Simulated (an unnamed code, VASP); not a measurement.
**TlH2 in VASP and in the unnamed code**

```
CELL_PARAMETERS angstrom
3.82001 0.00000 0.00000
0.00000 3.82001 0.00000
0.00000 0.00000 5.58746
ATOMIC_POSITIONS crystal
Tl 0.50000 0.00000 0.23445
Tl 0.00000 0.50000 0.76555
H 0.00000 0.00000 0.00000
H 0.50000 0.50000 0.00000
H 0.50000 0.00000 0.58341
H 0.00000 0.50000 0.41659
```

Alike in both runs: functional PBE; k mesh 6 × 6 × 4; occupations gaussian, width 0.1 eV; no spin polarisation.

The unnamed code relaxed the structure, and its values are those at the end. VASP's run is a single point on that final structure, the one shown.

|  | VASP | unnamed code |
| --- | --- | --- |
| version | VASP 6.6.1 | unnamed code |
| potentials or method | VASP PAW PBE potentials, release 64 (Tl_d, H) | scalar-relativistic, plane waves, PAW |
| plane-wave cutoff (eV) | 520 | 420 |
| valence electrons in the cell | 30 | 30 |

VASP gave:

```
gap on the k mesh at the Fermi level (eV) : none
pressure (GPa)                            : -0.1
rms of the force components (eV/Å)        : 0.005
```

Problem. Estimate the unnamed code's values.

Solution. gap on the k mesh at the Fermi level (eV): none; pressure (GPa): 0.1; rms of the force components (eV/Å): 0.004.

A gap of «none» marks a metal or a gap that the smearing closes.

Spin-orbit coupling is off throughout.

Cost of the runs:

- unnamed code: 29 s of wall time on 1 thread of an Arm Neoverse V2, started by `dft run input.yaml --threads 1 --pin off --max-ram 2560MiB --backend cpu --events-out ev --progress --plain --runs-dir out`.

Each time is that of a single run on a shared host, so it is rough. The unnamed code's time covers its whole relaxation, of 10 steps. The unnamed code was a development build. These times show the scale of the cost.
